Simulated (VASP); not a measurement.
# CsI (Fm-3m) in VASP: notebook

Aim: see how the results for CsI move with the level of theory and the settings. Levels: PBE, r2SCAN, HSE06. Tasks: single point.

Everything below comes from runs of VASP 6.6.1. Logs are shortened: lines on timing, memory, paths and dates and some standing lists are left out, and cuts for length are marked.

## (1) The cell of the first run

The structure is cubic, space group Fm-3m (No. 225). Conventional cell: a = 7.495 Å, b = 7.495 Å, c = 7.495 Å, α = 90.00°, β = 90.00°, γ = 90.00°. Cs (site symmetry m-3m) has 6 I at 3.75 Å within 4.9 Å. Within 4.9 Å of I (site symmetry m-3m) lie 6 Cs at 3.75 Å.

## (2) Single point, PBE (strain -3.7%)

Contents of INCAR:

```
PREC     = Accurate       # precision mode
ENCUT    = 500            # plane-wave cutoff, eV
EDIFF    = 1E-6           # SCF threshold, eV
ISMEAR   = -1             # smearing method
SIGMA    = 0.02           # smearing width, eV
LREAL    = False          # projectors in reciprocal space
LASPH    = True           # aspherical terms in the spheres
NELM     = 120            # most SCF steps
ALGO     = Normal         # electronic algorithm
ISIF     = 2              # what is computed and relaxed
LWAVE    = False          # write WAVECAR
LCHARG   = False          # write CHGCAR
GGA      = PE             # functional
NBANDS   = 15             # bands
GGA_COMPAT= False
```

Contents of KPOINTS:

```
regular mesh
0
Gamma
  6 6 6
```

Contents of POSCAR:

```
CsI
1.0
    0.0000000000      3.7475669693      3.7475669693
    3.7475669693      0.0000000000      3.7475669693
    3.7475669693      3.7475669693      0.0000000000
Cs I
1 1
Direct
    0.0000000000      0.0000000000      0.0000000000
    0.5000000000      0.5000000000      0.5000000000
```

Potentials or basis: VASP PAW PBE potentials, release 64 (Cs_sv, I).

On the command line:

```
$ cat potpaw_PBE.64/Cs_sv/POTCAR potpaw_PBE.64/I/POTCAR > POTCAR
$ mpirun -np 1 vasp_std > vasp.out
```

OUTCAR:

```text
PREC = Accurate
   ENCUT = 500
   EDIFF = 1E-6
   ISMEAR = -1
   LREAL = False
   LASPH = True
   NELM = 120
   ISIF = 2
   GGA = PE

 ion  position               nearest neighbor table
   1  0.000  0.000  0.000-
   2  0.500  0.500  0.500-

  LATTYP: Found a face centered cubic cell.
 ALAT       =     7.4951339386

  Lattice vectors:

 A1 = (   0.0000000000,   3.7475669693,   3.7475669693)
 A2 = (   3.7475669693,   0.0000000000,   3.7475669693)
 A3 = (   3.7475669693,   3.7475669693,   0.0000000000)

Analysis of symmetry for initial positions (statically):
=====================================================================
 Subroutine PRICEL returns:
 Original cell was already a primitive cell.

 Routine SETGRP: Setting up the symmetry group for a
 face centered cubic supercell.

 Subroutine GETGRP returns: Found 48 space group operations
 (whereof 48 operations were pure point group operations)
 out of a pool of 48 trial point group operations.

The static configuration has the point symmetry O_h .

Analysis of symmetry for dynamics (positions and initial velocities):
=====================================================================
 Subroutine PRICEL returns:
 Original cell was already a primitive cell.

 Routine SETGRP: Setting up the symmetry group for a
 face centered cubic supercell.

 Subroutine GETGRP returns: Found 48 space group operations
 (whereof 48 operations were pure point group operations)
 out of a pool of 48 trial point group operations.

The dynamic configuration has the point symmetry O_h .

 Subroutine INISYM returns: Found 48 space group operations
 (whereof 48 operations are pure point group operations),
 and found     1 'primitive' translations

----------------------------------------------------------------------------------------

                                     Primitive cell

  volume of cell :     105.2636

  direct lattice vectors                    reciprocal lattice vectors
     0.000000000  3.747566969  3.747566969    -0.133419897  0.133419897  0.133419897
     3.747566969  0.000000000  3.747566969     0.133419897 -0.133419897  0.133419897
     3.747566969  3.747566969  0.000000000     0.133419897  0.133419897 -0.133419897

  length of vectors
     5.299860034  5.299860034  5.299860034     0.231090041  0.231090041  0.231090041

  position of ions in fractional coordinates (direct lattice)
     0.000000000  0.000000000  0.000000000
     0.500000000  0.500000000  0.500000000

  ion indices of the primitive-cell ions
   primitive index   ion index
                 1           1
                 2           2

----------------------------------------------------------------------------------------

 KPOINTS: regular mesh

Automatic generation of k-mesh.
 Grid dimensions read from file:
 generate k-points for:    6    6    6

 Generating k-lattice:

  Cartesian coordinates                     Fractional coordinates (reciprocal lattice)
    -0.022236650  0.022236650  0.022236650     0.166666667  0.000000000  0.000000000
     0.022236650 -0.022236650  0.022236650     0.000000000  0.166666667  0.000000000
     0.022236650  0.022236650 -0.022236650     0.000000000  0.000000000  0.166666667

  Length of vectors
     0.038515007  0.038515007  0.038515007

  Shift w.r.t. Gamma in fractional coordinates (k-lattice)
     0.000000000  0.000000000  0.000000000

 Subroutine IBZKPT returns following result:
 ===========================================

 Found     16 irreducible k-points:

 Following reciprocal coordinates:
            Coordinates               Weight
  0.000000  0.000000  0.000000      1.000000
  0.166667  0.000000  0.000000      8.000000
  0.333333  0.000000  0.000000      8.000000
  0.500000  0.000000  0.000000      4.000000
  0.166667  0.166667  0.000000      6.000000
  0.333333  0.166667  0.000000     24.000000
[... 8 lines left out ...]
 -0.333333  0.333333  0.166667     24.000000
 -0.333333  0.500000  0.166667     12.000000
   k-points           NKPTS =     16   k-points in BZ     NKDIM =     16   number of bands    NBANDS=     15
   number of dos      NEDOS =    301   number of ions     NIONS =      2
   total plane-waves  NPLWV =  64000
   dimension x,y,z NGX =    40 NGY =   40 NGZ =   40
   dimension x,y,z NGXF=    80 NGYF=   80 NGZF=   80
   ions per type =               1   1
   NGX,Y,Z   is equivalent  to a cutoff of  12.55, 12.55, 12.55 a.u.
   NGXF,Y,Z  is equivalent  to a cutoff of  25.09, 25.09, 25.09 a.u.
 SYSTEM =  unknown system
   PREC   = accura    normal or accurate (medium, high low for compatibility)
   ISTART =      0    job   : 0-new  1-cont  2-samecut
   ICHARG =      2    charge: 1-file 2-atom 10-const
   ISPIN  =      1    spin polarized calculation?
   LNONCOLLINEAR =      F non collinear calculations
   LSORBIT =      F    spin-orbit coupling
   LASPH  =      T    aspherical Exc in radial PAW
   ENCUT  =  500.0 eV  36.75 Ry    6.06 a.u.   9.66  9.66  9.66*2*pi/ulx,y,z
   NELM   =    120;   NELMIN=  2; NELMDL= -5     # of ELM steps
   EDIFF  = 0.1E-05   stopping-criterion for ELM
   LREAL  =      F    real-space projection
   EDIFFG = 0.1E-04   stopping-criterion for IOM
   NSW    =      0    number of steps for IOM
   IBRION =     -1    ionic relax: 0-MD 1-quasi-New 2-CG
   NFREE  =      0    steps in history (QN), initial steepest desc. (CG)
   ISIF   =      2    stress and relaxation
   ISYM   =      2    0-nonsym 1-usesym 2-fastsym
   POTIM  = 0.5000    time-step for ionic-motion
   TEBEG  =    0.0;   TEEND  =   0.0 temperature during run
   PSTRESS=    0.0 pullay stress
   NELECT =      16.0000    total number of electrons
   NUPDOWN=      -1.0000    fix difference up-down
   EMIN   =  10.00;   EMAX   =-10.00  energy-range for DOS
   EFERMI =   0.00;   METHOD = LEGACY
   ISMEAR =    -1;   SIGMA  =   0.02  broadening in eV -4-tet -1-fermi 0-gaus
   EFERMI_NEDOS =   21; number of points for ismear=-14 and -15
   IALGO  =     38    algorithm
   IMIX   =      4    mixing-type and parameters
     AMIX     =   0.40;   BMIX     =  1.00
     AMIX_MAG =   1.60;   BMIX_MAG =  1.00
  volume/ion in A,a.u.               =      52.63       355.18
  Fermi-wavevector in a.u.,A,eV,Ry     =   0.873686  1.651027 10.385700  0.763327
  Thomas-Fermi vector in A             =   1.993112
   LORBIT       =      0    0 simple, 1 ext, 2 COOP (PROOUT), +10 PAW based schemes
   GGA     = PE    functional components
   LHFCALC =     F    Hartree Fock is set to
   AEXX    =    0.0000 exact exchange contribution
   IVDW    =     0    specifies the selected vdW correction
   LEPSILON=     F    determine dielectric tensor
   LRPA    =     F    only Hartree local field effects (RPA)
 non-spin polarized calculation
  energy-cutoff  :      500.00
  volume of cell :      105.26
 maximum number of plane-waves:      2698
 NGX is ok and might be reduce to    40
   NGX = 19   NGY = 19   NGZ = 19

 number of electron      16.0000000 magnetization

 Free energy of the ion-electron system (eV)
  ---------------------------------------------------
  ext. energy  EPLUGINS =         0.00000000
  ---------------------------------------------------
  free energy    TOTEN  =        -5.43262688 eV

  energy without entropy =       -5.43262688  energy(sigma->0) =       -5.43262688

 E-fermi :   0.2881     XC(G=0):  -7.2099

 val. band max:       -0.1628174336   @ k =   0.0000   0.0000   0.0000
 cond. band min:       4.0024852743   @ k =   0.0000   0.0000   0.0000
 fundamental gap:      4.1653027079
 Fermi energy:         0.2880883630

 k-point     1 :       0.0000    0.0000    0.0000
  band No.  band energies     occupation
      1     -19.9035      2.00000
      2     -10.4674      2.00000
      3      -6.7191      2.00000
      4      -6.7191      2.00000
      5      -6.7191      2.00000
      6      -0.1628      2.00000
      7      -0.1628      2.00000
      8      -0.1628      2.00000
      9       4.0025      0.00000
     10       5.4729      0.00000
     11       5.4729      0.00000
     12       5.4729      0.00000
     13       6.1025      0.00000
     14       6.1025      0.00000
     15       8.7849      0.00000

 k-point     2 :       0.1667    0.0000    0.0000
  band No.  band energies     occupation
      1     -19.8998      2.00000
      2     -10.4869      2.00000
      3      -6.7195      2.00000
      4      -6.7195      2.00000
      5      -6.6970      2.00000
      6      -0.4596      2.00000
      7      -0.2881      2.00000
      8      -0.2881      2.00000
      9       4.6000      0.00000
     10       5.4683      0.00000
     11       5.7631      0.00000
     12       5.7631      0.00000
     13       6.5524      0.00000
     14       6.5524      0.00000
     15       9.5941      0.00000

 k-point     3 :       0.3333    0.0000    0.0000
  band No.  band energies     occupation
      1     -19.8923      2.00000
      2     -10.5252      2.00000
      3      -6.7199      2.00000
      4      -6.7199      2.00000
      5      -6.6529      2.00000
      6      -0.9312      2.00000
      7      -0.5142      2.00000
      8      -0.5142      2.00000
      9       5.4864      0.00000
     10       6.0622      0.00000
     11       6.5776      0.00000
     12       6.5776      0.00000
     13       7.6833      0.00000
     14       7.6833      0.00000
     15       9.6078      0.00000

 k-point     4 :       0.5000    0.0000    0.0000
  band No.  band energies     occupation
      1     -19.8885      2.00000
      2     -10.5442      2.00000
      3      -6.7201      2.00000
      4      -6.7201      2.00000
      5      -6.6309      2.00000
      6      -1.1301      2.00000
      7      -0.6175      2.00000
      8      -0.6175      2.00000
      9       5.9247      0.00000
     10       6.4592      0.00000
     11       7.4464      0.00000
     12       7.4464      0.00000
     13       8.3301      0.00000
     14       8.3301      0.00000
     15       9.1934      0.00000
[... 163 lines left out ...]
 k-point    14 :       0.5000    0.3333    0.1667
  band No.  band energies     occupation
      1     -19.8877      2.00000
      2     -10.4912      2.00000
      3      -6.8337      2.00000
      4      -6.7918      2.00000
      5      -6.6993      2.00000
      6      -0.8059      2.00000
      7      -0.5233      2.00000
      8      -0.3142      2.00000
      9       5.0277      0.00000
     10       5.9657      0.00000
     11       7.0216      0.00000
     12       7.4429      0.00000
     13       7.7607      0.00000
     14       8.2335      0.00000
     15       8.9780      0.00000

 k-point    15 :      -0.3333    0.3333    0.1667
  band No.  band energies     occupation
      1     -19.8854      2.00000
      2     -10.4864      2.00000
      3      -6.8590      2.00000
      4      -6.8456      2.00000
      5      -6.6797      2.00000
      6      -0.7923      2.00000
      7      -0.4677      2.00000
      8      -0.4371      2.00000
      9       5.6551      0.00000
     10       5.7675      0.00000
     11       7.1657      0.00000
     12       7.1712      0.00000
     13       8.0702      0.00000
     14       9.0093      0.00000
     15       9.1326      0.00000

 k-point    16 :      -0.3333    0.5000    0.1667
  band No.  band energies     occupation
      1     -19.8844      2.00000
      2     -10.4577      2.00000
      3      -6.9419      2.00000
      4      -6.8635      2.00000
      5      -6.7166      2.00000
      6      -0.6013      2.00000
      7      -0.4155      2.00000
      8      -0.3244      2.00000
      9       4.8239      0.00000
     10       6.5042      0.00000
     11       6.6267      0.00000
     12       7.2314      0.00000
     13       8.0030      0.00000
     14       8.5645      0.00000
     15       9.5219      0.00000

------------------------ aborting loop because EDIFF is reached ----------------------------------------

  FORCE on cell =-STRESS in cart. coord.  units (eV):
  Direction    XX          YY          ZZ          XY          YZ          ZX
  --------------------------------------------------------------------------------------
  -------------------------------------------------------------------------------------
  Total        1.1216937      1.1216937      1.1216937      0.0000000     -0.0000000      0.0000000
  in kB       17.0728747     17.0728747     17.0728747      0.0000000     -0.0000000      0.0000000
  external PRESSURE =      17.0728747 kB  Pullay stress =       0.0000000 kB

 VOLUME and BASIS-vectors are now :
 -----------------------------------------------------------------------------
  energy-cutoff  :      500.00
  volume of cell :      105.26
      direct lattice vectors                 reciprocal lattice vectors
     0.000000000  3.747566969  3.747566969    -0.133419897  0.133419897  0.133419897
     3.747566969  0.000000000  3.747566969     0.133419897 -0.133419897  0.133419897
     3.747566969  3.747566969  0.000000000     0.133419897  0.133419897 -0.133419897

 POSITION                                       TOTAL-FORCE (eV/Angst)
 -----------------------------------------------------------------------------------
      0.00000      0.00000      0.00000        -0.000000     -0.000000     -0.000000
      3.74757      3.74757      3.74757         0.000000      0.000000      0.000000
 -----------------------------------------------------------------------------------
    total drift:                                0.000000     -0.000000     -0.000000

  FREE ENERGIE OF THE ION-ELECTRON SYSTEM (eV)
  ---------------------------------------------------
  free  energy   TOTEN  =        -5.4326268760 eV

  energy  without entropy=       -5.4326268760  energy(sigma->0) =       -5.43262688
```

Wall time 74 s (1 thread of Intel Xeon 8259CL, shared host); peak memory 0.24 GiB.

Results:

| Item | Value |
| --- | --- |
| Free energy | -5.4326 eV |
| Pressure | 1.7 GPa |
| Band gap on the k mesh | 4.17 eV |

Caveat: the cell differs from its parent crystal (strain -3.7%); spin-orbit coupling is left out, which moves the levels of the heavy elements. A k mesh can miss the band edges.

## (3) Single point, r2SCAN (strain -3.7%)

POSCAR is that of step 2.

Contents of INCAR.step1:

```
SYSTEM = CsI
PREC     = Accurate       ! precision mode
ENCUT    = 550            ! plane-wave cutoff, eV
ISMEAR   = 0              ! smearing method
SIGMA    = 0.01           ! smearing width, eV
LREAL    = .False.        ! projectors in reciprocal space
LASPH    = .True.         ! aspherical terms in the spheres
NELM     = 120            ! most SCF steps
NBANDS   = 15             ! bands
GGA      = PE             ! functional
ALGO     = Normal         ! electronic algorithm
EDIFF    = 1E-5           ! SCF threshold, eV
LWAVE    = .True.         ! write WAVECAR
LCHARG   = .False.        ! write CHGCAR
GGA_COMPAT= .False.
```

Contents of INCAR.step2:

```
SYSTEM = CsI
PREC     = Accurate       ! precision mode
ENCUT    = 550            ! plane-wave cutoff, eV
EDIFF    = 1E-6           ! SCF threshold, eV
ISMEAR   = 0              ! smearing method
SIGMA    = 0.01           ! smearing width, eV
LREAL    = .False.        ! projectors in reciprocal space
LASPH    = .True.         ! aspherical terms in the spheres
NELM     = 120            ! most SCF steps
ALGO     = Normal         ! electronic algorithm
ISIF     = 2              ! what is computed and relaxed
LWAVE    = .False.        ! write WAVECAR
LCHARG   = .True.         ! write CHGCAR
METAGGA  = R2SCAN         ! meta-GGA
LMIXTAU  = .True.       
LELF     = .True.         ! ELF
LVHAR    = .True.       
NBANDS   = 15             ! bands
ISTART   = 1            
GGA_COMPAT= .False.
```

Contents of KPOINTS:

```
Automatic mesh
0
Gamma
  6 6 6
  0 0 0
```

Potentials or basis: VASP PAW PBE potentials, release 64 (Cs_sv, I).

On the command line:

```
$ cat potpaw_PBE.64/Cs_sv/POTCAR potpaw_PBE.64/I/POTCAR > POTCAR
$ cp INCAR.step1 INCAR
$ mpirun -np 1 vasp_std > vasp.out
$ cp INCAR.step2 INCAR
$ mpirun -np 1 vasp_std > vasp.out
```

It took 3.6 min on 1 thread of Intel Xeon 8259CL, shared host; peak memory 0.29 GiB.

It converged, with:

| Property | Result |
| --- | --- |
| Free energy | -53.0615 eV |
| Pressure | 1.5 GPa |
| Band gap on the k mesh | 4.68 eV (least direct gap 4.72 eV) |

Levels at points of the mesh, in eV from the valence-band top:
| k point | band 5 | band 6 | band 7 | band 8 | band 9 | band 10 | band 11 | band 12 |
| --- | --- | --- | --- | --- | --- | --- | --- | --- |
| (0.00, 0.00, 0.00) | -6.71 | 0.00 | 0.00 | 0.00 | 4.72 | 6.12 | 6.12 | 6.12 |
| (0.50, 0.00, 0.00) | -6.61 | -0.96 | -0.45 | -0.45 | 6.48 | 7.09 | 8.21 | 8.21 |
| (0.50, 0.50, 0.00) | -6.82 | -0.28 | -0.08 | -0.08 | 4.68 | 6.99 | 7.83 | 8.52 |

Caveat: the cell differs from its parent crystal (strain -3.7%); the PAW data sets were made with another functional, which shifts forces and pressure a little; spin-orbit coupling is left out, which moves the levels of the heavy elements. A k mesh can miss the band edges.

(Part 1 of 2 ends here.)
